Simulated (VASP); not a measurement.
Write the native input for VASP 6.6.1 that does the following.

| Item | Value |
| --- | --- |
| Task | relaxation of cell and atoms |
| Functional | PBE |
| Potentials or basis | VASP PAW PBE potentials, release 64 (Sr_sv, Bi_d) |
| Cutoff | 500 eV |
| k mesh | 3 × 3 × 3 |
| Occupations | gaussian, width 0.2 eV |
| Spin | no spin polarisation |
| Dipole correction | no |
| Further INCAR settings | ALGO = Normal; EDIFF = 1e-07; IBRION = 2; EDIFFG = -0.08; NSW = 36; ISIF = 3 |

The structure of Sr4Bi lies in POSCAR:

```
Sr4Bi
1.0
    5.7187329000      0.0000000000      0.0000000000
    0.0000000000      5.7187329000      0.0000000000
    0.0000000000      0.0000000000      5.7187329000
Sr Bi
4 1
Direct
    0.5000000000      0.0000000000      0.0000000000
    0.0000000000      0.5000000000      0.0000000000
    0.0000000000      0.0000000000      0.5000000000
    0.0000000000      0.0000000000      0.0000000000
    0.5000000000      0.5000000000      0.5000000000
```

The cell was generated, and may not be a known phase.

The input as run:

INCAR

```
PREC     = Accurate       # precision mode
ENCUT    = 500            # plane-wave cutoff, eV
EDIFF    = 1E-7           # SCF threshold, eV
ISMEAR   = 0              # smearing method
SIGMA    = 0.2            # smearing width, eV
LREAL    = F              # projectors in reciprocal space
LASPH    = T              # aspherical terms in the spheres
NELM     = 120            # most SCF steps
ALGO     = Normal         # electronic algorithm
ISIF     = 3              # what is computed and relaxed
LWAVE    = F              # write WAVECAR
LCHARG   = F              # write CHGCAR
GGA      = PE             # functional
IBRION   = 2              # ionic algorithm
NSW      = 36             # ionic steps
EDIFFG   = -0.08          # ionic threshold
GGA_COMPAT= F            
NELMIN   = 4
```

KPOINTS

```
regular mesh
0
Gamma
  3 3 3
```

Potentials or basis: VASP PAW PBE potentials, release 64 (Sr_sv, Bi_d).

Launch:

```sh
$ cat potpaw_PBE.64/Sr_sv/POTCAR potpaw_PBE.64/Bi_d/POTCAR > POTCAR
$ mpirun -np 1 vasp_std > vasp.out
```

Results of the run:

The relaxed volume is 57.77 Å³/atom, the relaxed cell is a = 6.610 Å, b = 6.610 Å, c = 6.610 Å, α = 90.00°, β = 90.00°, γ = 90.00° and the space group after relaxing (to 0.1 Å) is Pm-3m (No. 221). The energy gained by relaxing is 195.1 meV/atom and the ionic steps are 5. The pressure after relaxing is 0.0 GPa. The band gap on the k mesh is zero (an odd number of electrons rules out a gap without spin polarisation).

Caveat: the k points lie up to 0.32 Å⁻¹ apart in the final cell, too coarse for converged energies and pressures of a metal; the volume moved by over 15 % at a fixed basis, so the end points are rough; spin-orbit coupling is left out, which moves the levels of the heavy elements.

Wall time 4.3 min on 1 thread of Intel Xeon 8481C (shared host), peak memory 0.27 GiB.
